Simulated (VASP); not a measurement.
Set up this calculation in VASP 6.6.1, as the native input.

| Property | Result |
| --- | --- |
| Task | single point |
| Functional | PBE |
| Potentials or basis | VASP PAW PBE potentials, release 64 (Si, W_sv) |
| Cutoff | 520 eV |
| k mesh | 9 × 9 × 6 |
| Occupations | gaussian, width 0.03 eV |
| Spin | no spin polarisation |
| Dipole correction | no |
| Further INCAR settings | ALGO = Normal; EDIFF = 1e-07; NBANDS = 43 |

The structure of Si2W lies in POSCAR:

```
Si2W
1.0
    4.7172346901      0.0000000000      0.0000000000
   -2.3586173451      4.0852450772      0.0000000000
    0.0000000000      0.0000000000      6.3602475327
Si W
6 3
Direct
    0.8425991990      0.6851983979      0.5000000000
    0.1574008010      0.8425991990      0.8333333333
    0.6851983979      0.8425991990      0.1666666667
    0.1574008010      0.3148016021      0.5000000000
    0.8425991990      0.1574008010      0.8333333333
    0.3148016021      0.1574008010      0.1666666667
    0.0000000000      0.5000000000      0.1666666667
    0.5000000000      0.5000000000      0.8333333333
    0.5000000000      0.0000000000      0.5000000000
```

This cell differs from its parent crystal: atoms shifted along a free coordinate, c/a of the conventional cell at fixed volume 1.3483.

These files were run (other wordings do the same):

INCAR

```
SYSTEM = Si2W
ALGO = Normal ; EDIFF = 1E-7
ENCUT = 520 ; GGA = PE
ISIF = 2 ; ISMEAR = 0
LASPH = .True. ; LCHARG = .False.
LREAL = .False. ; LWAVE = .False.
NBANDS = 43 ; NELM = 80
PREC = Accurate ; SIGMA = 0.03
```

KPOINTS

```
k-points
0
Gamma
  9 9 6
  0 0 0
```

Potentials or basis: VASP PAW PBE potentials, release 64 (Si, W_sv).

Run with:

```bash
$ cat potpaw_PBE.64/Si/POTCAR potpaw_PBE.64/W_sv/POTCAR > POTCAR
$ mpirun -np 1 vasp_std > vasp.out
```

Results of the run:

```yaml
Pressure: 2.0 GPa
Largest_force: 0.686 eV/Å
Band_gap_on_the_k_mesh: 0.04 eV (least direct gap 0.49 eV)
```

Caveat: the stress differs along the axes, from -4 to 13 GPa; spin-orbit coupling is left out, which moves the levels of the heavy elements.

It took 3 min on 1 thread of Intel(R) Xeon(R) Platinum 8124M CPU @ 3.00GHz (Skylake/Cascade Lake) (shared host), peak memory 0.35 GiB.
